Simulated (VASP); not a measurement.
A run of VASP 6.6.1 is set up as follows.

Contents of INCAR:

```
  PREC = Accurate
  ENCUT = 600
  EDIFF = 1E-6
  ISMEAR = 0
  SIGMA = 0.1
  LREAL = False
  LASPH = True
  NELM = 120
  ALGO = Normal
  ISIF = 2
  LWAVE = False
  LCHARG = True
  GGA = PS
  LELF = True
  LVHAR = True
  NBANDS = 11
  GGA_COMPAT = False
```

KPOINTS

```
Automatic mesh
0
Gamma
  18 18 4
```

Contents of POSCAR:

```
C
1.0
    2.3732744192     -0.0020386212      0.0449970374
   -1.1884027074      2.0583772694      0.0000062602
    0.1561560776      0.0901818395      8.7516446238
C
2
Direct
    0.3425103801      0.6712551951     -0.0174481269
    0.6574896199      0.3287448049      0.0174481269
```

Potentials or basis: VASP PAW PBE potentials, release 64 (C).

The run is started by

```sh
$ cat potpaw_PBE.64/C/POTCAR > POTCAR
$ mpirun -np 1 vasp_std > vasp.out
```

Task: Predict the largest force.

Result: 5.305 eV/Å.

Forces in eV/Å, atoms in the order of the input:
```
C   -1.243 -0.717  5.107
C    1.243  0.717 -5.107
```

Caveat: the cell differs from its parent crystal (strained and its atoms moved); there is no dipole correction, which matters where the two faces differ; the PAW data sets were made with another functional, which shifts forces and pressure a little.

Timing: the PBEsol single point behind this (2 atoms in its input) took 5.2 min of wall time on one MPI rank of Intel Xeon 8259CL. The host was shared with other jobs, which can slow a run.
